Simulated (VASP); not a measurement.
Crystal: NbCd3.

```
Nb Cd
1.0
     4.21500    0.00000    0.00000
     0.00000    4.21500    0.00000
     0.00000    0.00000    4.21500
Nb Cd
1 3
Direct
  0.00000 0.00000 0.00000
  0.00000 0.50000 0.50000
  0.50000 0.00000 0.50000
  0.50000 0.50000 0.00000
```

| Quantity | Value |
| --- | --- |
| Program | VASP 6.6.1 |
| Task | relaxation of cell and atoms |
| Functional | PBE |
| Potentials or basis | VASP PAW PBE potentials, release 64 (Nb_sv, Cd) |
| Cutoff | 500 eV |
| k mesh | 4 × 4 × 4 |
| Occupations | fermi-dirac, width 0.05 eV |
| Spin | no spin polarisation |

At the start: pressure 7.7 GPa; volume 18.72 Å³/atom.

Task: Where does the relaxation end?

Result: Over 3 steps the energy falls by 29.6 meV/atom and the volume is 20.05 Å³/atom (+7.1 %); space group Pm-3m (No. 221, to 0.1 Å) before and after.

The path:
```csv
step,energy change (eV),largest force (eV/Å),pressure (GPa),volume (Å³)
1,0.0000,0.0000,7.68,74.88
2,-0.0393,0.0000,-4.90,85.04
3,-0.1182,0.0000,-0.03,80.20
```

Final structure:
```
Nb Cd
1.0
     4.31238    0.00000    0.00000
     0.00000    4.31238    0.00000
     0.00000    0.00000    4.31238
Nb Cd
1 3
Direct
  0.00000 0.00000 0.00000
  0.00000 0.50000 0.50000
  0.50000 0.00000 0.50000
  0.50000 0.50000 0.00000
```

Caveat: the k points lie up to 0.36 Å⁻¹ apart in the final cell, too coarse for converged energies and pressures of a metal.

Time and hardware: the PBE cell relaxation behind this (4 atoms in its input) took 52 s of wall time on one MPI rank of Intel Xeon 8481C. Command: `mpirun -np 1 vasp_std > vasp.out`. The host was shared, so the time is rough.
